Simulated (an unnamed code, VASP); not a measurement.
# One calculation of Ca2RuO3, two programs

The input INCAR:

```
SYSTEM = Ca2RuO3
  PREC = Accurate
  ENCUT = 600
  EDIFF = 1E-7
  ISMEAR = 0
  SIGMA = 0.1
  LREAL = .FALSE.
  LASPH = .TRUE.
  NELM = 100
  ALGO = Normal
  ISIF = 3
  LWAVE = .FALSE.
  LCHARG = .FALSE.
  GGA = PE
  IBRION = 2
  NSW = 80
  EDIFFG = -0.025
```

File KPOINTS:

```
regular mesh
0
G
  4 2 2
  0 0 0
```

The input POSCAR:

```
Ca2RuO3
1.0
    3.4297406929     -0.0443332367      0.0424642455
   -0.0767874186      5.8288306117     -0.0273050627
    0.0940534243     -0.0349167450      7.5690303739
Ca Ru O
4 2 6
Direct
    0.9939198414      0.3408753616      0.3016289843
    0.5138617803      0.8261413998      0.3092604078
    0.4738958390      0.1686500549      0.6921729743
    1.0244706370      0.6634534617      0.6877518620
    1.0022289163      0.0103415451     -0.0002002289
    0.4886623524      0.5004785767     -0.0053092153
    1.0128993767      0.3431602834      0.8700760580
    0.4855482230      0.8337980700      0.8748495653
    0.4998034301      0.1683670404      0.1293663710
    1.0079110676      0.6572879465      0.1276629763
    0.5049690132      0.4973807520      0.5052608910
    0.9918295230     -0.0099344921      0.5074793544
```

Input for the unnamed code:

```yaml
crystal:
  lattice:
    - [3.4297406929, -0.0443332367, 0.0424642455]
    - [-0.0767874186, 5.8288306117, -0.0273050627]
    - [0.0940534243, -0.034916745, 7.5690303739]
  atoms:
    - { symbol: Ca, position: [0.9939198414, 0.3408753616, 0.3016289843] }
    - { symbol: Ca, position: [0.5138617803, 0.8261413998, 0.3092604078] }
    - { symbol: Ca, position: [0.473895839, 0.1686500549, 0.6921729743] }
    - { symbol: Ca, position: [1.024470637, 0.6634534617, 0.687751862] }
    - { symbol: Ru, position: [1.0022289163, 0.0103415451, -0.0002002289] }
    - { symbol: Ru, position: [0.4886623524, 0.5004785767, -0.0053092153] }
    - { symbol: O, position: [1.0128993767, 0.3431602834, 0.870076058] }
    - { symbol: O, position: [0.485548223, 0.83379807, 0.8748495653] }
    - { symbol: O, position: [0.4998034301, 0.1683670404, 0.129366371] }
    - { symbol: O, position: [1.0079110676, 0.6572879465, 0.1276629763] }
    - { symbol: O, position: [0.5049690132, 0.497380752, 0.505260891] }
    - { symbol: O, position: [0.991829523, -0.0099344921, 0.5074793544] }
basis:
  ecutwfc: 420
kpoints:
  mp_grid: { grid: [4, 2, 2] }
hamiltonian:
  xc: pbe
scf:
  occupations: { method: gaussian, width: 0.1 }
  lower_state_search: "off"
output:
  forces: true
  stress: true
  eigenvalues: true
relax:
  adjacent_minimum: "off"
  f_tol: 0.025
  max_steps: 60
  cell: { stress_tol: 0.25 }
```

Change from the starting cell: cell x2, atoms moved at random (sigma 0.05 Å) and cell strained at random (1.5 %), then relaxed without symmetry.

Alike in both runs: task relaxation of cell and atoms; functional PBE; k mesh 4 × 2 × 2; occupations gaussian, width 0.1 eV; no spin polarisation.

```csv
,VASP,unnamed code
version,VASP 6.6.1,unnamed code
potentials or method,"VASP PAW PBE potentials, release 64 (Ca_sv, Ru_pv, O)","scalar-relativistic, plane waves, PAW"
plane-wave cutoff (eV),600,420
valence electrons in the cell,104,108
```

```csv
,VASP,unnamed code,unnamed code less VASP
"gap on the k mesh at the Fermi level, each at its own relaxed structure (eV)",1.51,1.52,+0.011
relaxed volume (Å³/atom),12.34,12.30,-0.036
relaxed length of the cell vector where the two differ most in proportion (Å),7.487,7.479,-0.0085
```

VASP's potentials hold 104 valence electrons a cell and the unnamed code's 108, so a difference there can come from the potentials and not from the codes.

The k mesh is coarse, so the values compare programs but aren't converged.

Cost of the runs:

|  | unnamed code | VASP |
| --- | --- | --- |
| wall time | 163 s | not given |
| run on | 1 thread | 1 core |
| processor | Intel Xeon at 2.5 GHz (Skylake/Cascade Lake) | Intel Xeon 6975P-C (Granite Rapids) |
| launch command | `dft run input.yaml --threads 1 --pin off --max-ram 2560MiB --backend cpu --events-out ev --progress --plain --runs-dir out` | `mpirun -np 1 vasp_std > vasp.out` |

Each time is that of a single run on a host shared with other jobs, which can slow it. The unnamed code's time covers its whole relaxation, of 9 steps. The unnamed code was a development build.
